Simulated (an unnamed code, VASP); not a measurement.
## Bi: VASP beside the unnamed code

```
CELL_PARAMETERS angstrom
4.53900 -0.04539 -0.04539
-2.30881 3.95358 -0.01661
-0.11829 -0.11829 11.82900
ATOMIC_POSITIONS crystal
Bi 0.33333 0.66667 0.25000
Bi 0.66667 0.33333 0.75000
```

Change from the starting cell: equal xy, yz and zx shear strains of -2 %, crystal datasets.

Alike in both runs: task electric field gradients; functional PBEsol; k mesh 9 × 9 × 3; occupations fermi-dirac, width 0.03 eV; no spin polarisation.

|  | VASP | unnamed code |
| --- | --- | --- |
| version | VASP 6.6.1 | unnamed code |
| potentials or method | VASP PAW PBE potentials, release 64 (Bi_d), cutoff 520 eV | all-electron PAW with datasets made for the crystal, scalar-relativistic |

|  | VASP | unnamed code | unnamed code less VASP |
| --- | --- | --- | --- |
| pressure (GPa) | -3.6 | -3.5 | +0.03 |
| traceless stress, the component that is largest in VASP (GPa) | 3.16 | 3.16 | -0.001 |
| size of Vzz on the site where it differs most (V/Å²) | 127.3 | 118.1 | -9.12 |

VASP's potentials were made for PBE, not for PBEsol. The unnamed code ran all-electron here, and VASP with PAW potentials. The unnamed code's warnings: printed levels off.

Neither program's run includes spin-orbit coupling.

Cost of the runs:

- unnamed code: 37 s of wall time on 1 thread of an Arm Neoverse V2, started by `dft run input.yaml --threads 1 --pin off --max-ram 3072MiB --backend cpu --events-out ev --progress --plain --runs-dir out`.

Each time is that of a single run on a host shared with other jobs, which can slow it. A time includes anything else that the run computed. The unnamed code was a development build.
